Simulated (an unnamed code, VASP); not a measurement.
**Two plane-wave programs on Zr2C**

```xyz
6
Lattice="3.3365 -0.0004 -0.0022 -1.6721 0.9554 5.3885 0.0009 -5.7765 0.0080" Properties=species:S:1:pos:R:3 pbc="T T T"
Zr   -0.0046   -0.0084    4.1317
Zr    1.6642   -2.8968    4.1348
Zr    0.0012   -1.9247    1.2596
Zr    1.6699   -4.8132    1.2624
C     0.0000    0.0000   -0.0001
C     1.6687   -2.8885    0.0030
```

Change from the starting cell: cell x2, atoms moved at random (sigma 0.1 Å) and cell strained at random (1.5 %), then relaxed without symmetry.

Alike in both runs: functional PBE; k mesh 6 × 6 × 4; occupations gaussian, width 0.2 eV; no spin polarisation.

The unnamed code relaxed the structure, and its values are those at the end. VASP's run is a single point on that final structure, the one shown.

|  | VASP | unnamed code |
| --- | --- | --- |
| version | VASP 6.6.1 | unnamed code |
| potentials or method | VASP PAW PBE potentials, release 64 (Zr_sv, C), cutoff 520 eV | scalar-relativistic, plane waves, PAW |
| valence electrons in the cell | 56 | 56 |

The unnamed code gave:

* gap on the k mesh at the Fermi level (eV): none
* pressure (GPa): -0.1
* rms of the force components (eV/Å): 0.004

Problem. Estimate VASP's values.

Solution. gap on the k mesh at the Fermi level (eV): none; pressure (GPa): 0.0; rms of the force components (eV/Å): 0.007.

A gap of «none» marks a metal or a gap that the smearing closes.

How long it took:

|  | unnamed code | VASP |
| --- | --- | --- |
| wall time | 137 s | not given |
| run on | 1 thread | 1 core |
| processor | Arm Neoverse V1 | Intel Xeon 6975P-C (Granite Rapids) |
| launch command | `dft run input.yaml --threads 1 --pin off --max-ram 3072MiB --backend cpu --events-out ev --progress --plain --runs-dir out` | `mpirun -np 1 vasp_std > vasp.out` |

Each time is that of a single run on a host shared with other jobs, which can slow it. The unnamed code's time covers its whole relaxation, of 5 steps. The unnamed code was a development build. These times show the scale of the cost.
